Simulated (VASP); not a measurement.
Here is a VASP 6.6.1 calculation.

The input INCAR:

```
SYSTEM = GaSb
PREC = Accurate
ENCUT = 400
EDIFF = 1E-6
ISMEAR = 0
SIGMA = 0.05
LREAL = .FALSE.
LASPH = .TRUE.
NELM = 120
ALGO = Normal
ISIF = 2
LWAVE = .FALSE.
LCHARG = .FALSE.
LDIPOL = .TRUE.
IDIPOL = 3
DIPOL = 0.5 0.5 0.371
GGA = PE
NBANDS = 46
GGA_COMPAT = .FALSE.
NELMDL = -8
```

Contents of KPOINTS:

```
Automatic mesh
0
G
  8 6 1
  0 0 0
```

Contents of POSCAR:

```
GaSb
1.0
    4.3941958054      0.0000000000      0.0000000000
    0.0000000000      6.2143313050      0.0000000000
    0.0000000000      0.0000000000     26.2031228755
Ga Sb
4 4
Direct
    0.0000000000     -0.0610078501      0.2613238468
    0.5000000000      0.3597569965      0.3228279213
    0.0000000000     -0.1314256791      0.4090936221
    0.5000000000      0.2949667842      0.5038047778
    0.5000000000      0.1498192590      0.2326346663
    0.0000000000      0.6110472499      0.3267362304
    0.5000000000      0.1195921365      0.4104907200
    0.0000000000      0.6208953802      0.4973736751
```

Potentials or basis: VASP PAW PBE potentials, release 64 (Ga_d, Sb).

The run is started by

```sh
$ cat potpaw_PBE.64/Ga_d/POTCAR potpaw_PBE.64/Sb/POTCAR > POTCAR
$ mpirun -np 1 vasp_std > vasp.out
```

(1) What does it give for the largest force?

(2) Estimate the band gap on the k mesh.

Results:

(1) 1.259 eV/Å.

(2) zero (bands 36 and 37 overlap by 0.39 eV).

Caveat: spin-orbit coupling is left out, which moves the levels of the heavy elements.

Time and hardware: the PBE single point behind this (8 atoms in its input) took 22 min on one MPI rank of virtual AMD Turin. The host was shared with other jobs, which can slow a run.
